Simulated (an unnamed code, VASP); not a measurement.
## One calculation of NbP, two programs

```
CELL_PARAMETERS angstrom
3.33207 0.00000 0.00000
-1.66604 2.88566 0.00000
0.00000 0.00000 3.33901
ATOMIC_POSITIONS crystal
Nb 0.66667 0.33333 0.00000
P 0.33333 0.66667 0.50000
```

Alike in both runs: functional PBE; k mesh 12 × 12 × 12; occupations gaussian, width 0.1 eV; no spin polarisation.

The unnamed code relaxed the structure, and its values are those at the end. VASP's run is a single point on that final structure, the one shown.

```csv
,VASP,unnamed code
version,VASP 6.6.1,unnamed code
potentials or method,"VASP PAW PBE potentials, release 64 (Nb_sv, P), cutoff 500 eV","scalar-relativistic, plane waves, PAW"
valence electrons in the cell,18,18
```

VASP gave:

* gap on the k mesh at the Fermi level (eV): none
* pressure (GPa): -0.5

Question: What did the unnamed code give for the same quantities?

Answer: gap on the k mesh at the Fermi level (eV): none; pressure (GPa): -0.1.

A gap of «none» marks a metal or a gap that the smearing closes.

Cost of the runs:

|  | unnamed code | VASP |
| --- | --- | --- |
| wall time | 25 s | not given |
| run on | 1 thread | 1 core |
| processor | Arm Neoverse V1 | Intel Xeon Platinum 8488C (Sapphire Rapids) |
| launch command | `dft run input.yaml --threads 1 --pin off --max-ram 2560MiB --backend cpu --events-out ev --progress --plain --runs-dir out` | `mpirun -np 1 vasp_std > vasp.out` |

Each run was timed once on a host shared with other jobs, which can slow it. The unnamed code's time covers its whole relaxation, of 4 steps. The unnamed code was a development build. These times show the scale of the cost.
